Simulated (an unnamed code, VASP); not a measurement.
# One calculation of B2SbP3, two programs

INCAR

```
SYSTEM = B2SbP3
PREC = Accurate
ENCUT = 600
EDIFF = 1E-7
ISMEAR = 0
SIGMA = 0.1
LREAL = .False.
LASPH = .True.
NELM = 80
ALGO = Normal
ISIF = 3
LWAVE = .False.
LCHARG = .False.
GGA = PE
IBRION = 2
NSW = 90
EDIFFG = -0.04
```

File KPOINTS:

```
Automatic mesh
0
Gamma
  6 6 4
  0 0 0
```

Contents of POSCAR:

```
B2SbP3
1.0
    4.7053713600      0.0000000000      0.0000000000
   -2.3526856800      4.0749711300      0.0000000000
    0.0000000000      0.0000000000      6.5055137200
B Sb P
2 1 3
Direct
    0.3333333300      0.6666666700      0.4702565000
    0.6666666700      0.3333333300      0.4702565000
    0.0000000000      0.0000000000      0.5411112300
    0.3333333300      0.6666666700      0.8737569600
    0.6666666700      0.3333333300      0.8737569600
    0.0000000000      0.0000000000      0.2404143900
```

Input for the unnamed code:

```yaml
crystal:
  lattice:
    - [4.70537136, 0.0, 0.0]
    - [-2.35268568, 4.07497113, 0.0]
    - [0.0, 0.0, 6.50551372]
  atoms:
    - { symbol: B, position: [0.33333333, 0.66666667, 0.4702565] }
    - { symbol: B, position: [0.66666667, 0.33333333, 0.4702565] }
    - { symbol: Sb, position: [0.0, 0.0, 0.54111123] }
    - { symbol: P, position: [0.33333333, 0.66666667, 0.87375696] }
    - { symbol: P, position: [0.66666667, 0.33333333, 0.87375696] }
    - { symbol: P, position: [0.0, 0.0, 0.24041439] }
basis:
  ecutwfc: 420
kpoints:
  mp_grid: { grid: [6, 6, 4] }
hamiltonian:
  xc: pbe
scf:
  occupations: { method: gaussian, width: 0.1 }
  lower_state_search: "off"
output:
  forces: true
  stress: true
  eigenvalues: true
relax:
  adjacent_minimum: "off"
  f_tol: 0.04
  max_steps: 70
  cell: { stress_tol: 0.4 }
```

Alike in both runs: task relaxation of cell and atoms; functional PBE; k mesh 6 × 6 × 4; occupations gaussian, width 0.1 eV; no spin polarisation.

|  | VASP | unnamed code |
| --- | --- | --- |
| version | VASP 6.6.1 | unnamed code |
| potentials or method | VASP PAW PBE potentials, release 64 (B, Sb, P), cutoff 600 eV | scalar-relativistic, plane waves, PAW |
| valence electrons in the cell | 26 | 36 |

```csv
,VASP,unnamed code,unnamed code less VASP
"gap on the k mesh at the Fermi level, each at its own relaxed structure (eV)",none,none,-
relaxed volume (Å³/atom),15.37,15.65,+0.277
relaxed cell length with the largest relative difference (Å),8.061,5.728,-2.3330
```

A gap of «none» marks a metal or a gap that the smearing closes. One of these differences is far larger than is usual between the two programs; its cause wasn't traced. VASP's potentials hold 26 valence electrons a cell and the unnamed code's 36, so a difference there can come from the potentials and not from the codes.

Neither program's run includes spin-orbit coupling. Noted on VASP's run: the volume moved by over 15 %.

Cost of the runs:

- unnamed code: 173 s of wall time on 1 thread of an Intel Xeon at 2.5 GHz (Skylake/Cascade Lake), started by `dft run input.yaml --threads 1 --pin off --max-ram 2560MiB --backend cpu --events-out ev --progress --plain --runs-dir out`.

Each time is that of a single run on a host shared with other jobs, which can slow it. The unnamed code's time covers its whole relaxation, of 14 steps. The unnamed code was a development build.
